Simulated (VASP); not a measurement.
## HfZr3Te8: single point with PBE

The system is HfZr3Te8.

```
CELL_PARAMETERS angstrom
7.93995 0.00000 0.00000
-3.96998 6.87620 0.00000
0.00000 0.00000 7.09500
ATOMIC_POSITIONS crystal
Zr 0.00000 0.50000 0.00000
Zr 0.50000 0.00000 0.00000
Zr 0.50000 0.50000 0.00000
Hf 0.00000 0.00000 0.00000
Te 0.16566 0.33132 0.25289
Te 0.16566 0.83434 0.25289
Te 0.66667 0.33333 0.25406
Te 0.66868 0.83434 0.25289
Te 0.33132 0.16566 0.74711
Te 0.33333 0.66667 0.74594
Te 0.83434 0.16566 0.74711
Te 0.83434 0.66868 0.74711
```

```yaml
Program: VASP 6.6.1
Task: single point
Functional: PBE
Potentials_or_basis: VASP PAW PBE potentials, release 64 (Zr_sv, Hf_pv, Te)
Cutoff: 520 eV
k_mesh: 6 × 6 × 6
Occupations: gaussian, width 0.1 eV
Spin: no spin polarisation
Dipole_correction: no
Further_INCAR_settings: ALGO = Normal; EDIFF = 1e-06; NBANDS = 59
```

```json
{"Pressure": "0.0 GPa", "Largest force": "0.019 eV/Å", "Band gap on the k mesh": "zero (bands 47 and 48 overlap by 0.26 eV)"}
```

Forces in eV/Å, atoms in the order of the input:
```
Zr   0.000  0.000  0.000
Zr   0.000  0.000  0.000
Zr   0.000  0.000  0.000
Hf   0.000  0.000  0.000
Te   0.000 -0.019 -0.003
Te  -0.016  0.009 -0.003
Te   0.000  0.000  0.009
Te   0.016  0.009 -0.003
Te  -0.016 -0.009  0.003
Te   0.000  0.000 -0.009
Te   0.016 -0.009  0.003
Te   0.000  0.019  0.003
```

Levels at points of the mesh, in eV from the Fermi level:
| k point | band 45 | band 46 | band 47 | band 48 | band 49 | band 50 |
| --- | --- | --- | --- | --- | --- | --- |
| (0.00, 0.00, 0.00) | -0.20 | 0.03 | 0.09 | 0.09 | 0.48 | 0.48 |
| (0.50, 0.00, 0.00) | -0.77 | -0.76 | -0.74 | 0.31 | 0.38 | 1.18 |
| (0.00, 0.00, 0.50) | -0.75 | -0.19 | -0.17 | -0.17 | 0.33 | 0.33 |
| (0.50, 0.00, 0.50) | -1.28 | -0.76 | -0.71 | 0.36 | 0.43 | 1.15 |

Wall time 16 min on 1 thread of Intel(R) Xeon(R) Platinum 8488C (Sapphire Rapids), with other jobs on the host, peak memory 0.87 GiB.

Caveat: spin-orbit coupling is left out, which moves the levels of the heavy elements; this functional lacks dispersion, which binds layers or chains, so the pressure and a relaxed spacing across them are unreliable.
